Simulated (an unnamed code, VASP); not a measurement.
ZnSnP2 in VASP and in the unnamed code

```
Zn Sn P
1.0
    -2.67005    2.67005    5.92280
     2.67005   -2.67005    5.92280
     2.67005    2.67005   -5.92280
Zn Sn P
2 2 4
Direct
  0.75000 0.25000 0.50000
  0.00000 0.00000 0.00000
  0.25000 0.75000 0.50000
  0.50000 0.50000 0.00000
  0.37500 0.35049 0.47549
  0.64951 0.12500 0.02451
  0.10049 0.62500 0.97549
  0.87500 0.89951 0.52451
```

Alike in both runs: task single point; functional PBEsol; k mesh 8 × 8 × 8; occupations gaussian, width 0.05 eV; no spin polarisation.

|  | VASP | unnamed code |
| --- | --- | --- |
| version | VASP 6.6.1 | unnamed code |
| potentials or method | VASP PAW PBE potentials, release 64 (Zn, Sn_d, P) | scalar-relativistic, plane waves, PAW |
| plane-wave cutoff (eV) | 500 | 520 |
| valence electrons in the cell | 72 | 72 |

VASP gave:

```
gap on the k mesh at the Fermi level (eV)                     : 0.73
least direct gap on the mesh (eV)                             : 0.80
pressure (GPa)                                                : 4.4
traceless stress, the component that is largest in VASP (GPa) : -4.48
rms of the force components (eV/Å)                            : 0.094
```

Which values does the unnamed code return?

gap on the k mesh at the Fermi level (eV): 0.73; least direct gap on the mesh (eV): 0.79; pressure (GPa): 4.4; traceless stress, the component that is largest in VASP (GPa): -4.49; rms of the force components (eV/Å): 0.104.

VASP's potentials were made for PBE, not for PBEsol. Atom by atom the forces differ by 0.011 eV/Å (rms over components). The functional is the same, so the differences come from potentials, cutoffs and numerics.

How long it took:

|  | VASP | unnamed code |
| --- | --- | --- |
| wall time | not given | 22 s |
| run on | 1 core | 2 threads |
| processor | Intel Xeon 6975P-C (Granite Rapids) | Intel Xeon 6975P-C (Granite Rapids) |
| launch command | `mpirun -np 1 vasp_std > vasp.out` | `dft run input.yaml --threads 2 --pin off --max-ram 4096MiB --backend cpu --events-out ev --progress --plain --runs-dir out` |

Each run was timed once on a shared host, so it is rough. A run may also have computed things that aren't shown. The unnamed code was a development build. These times show the scale of the cost.
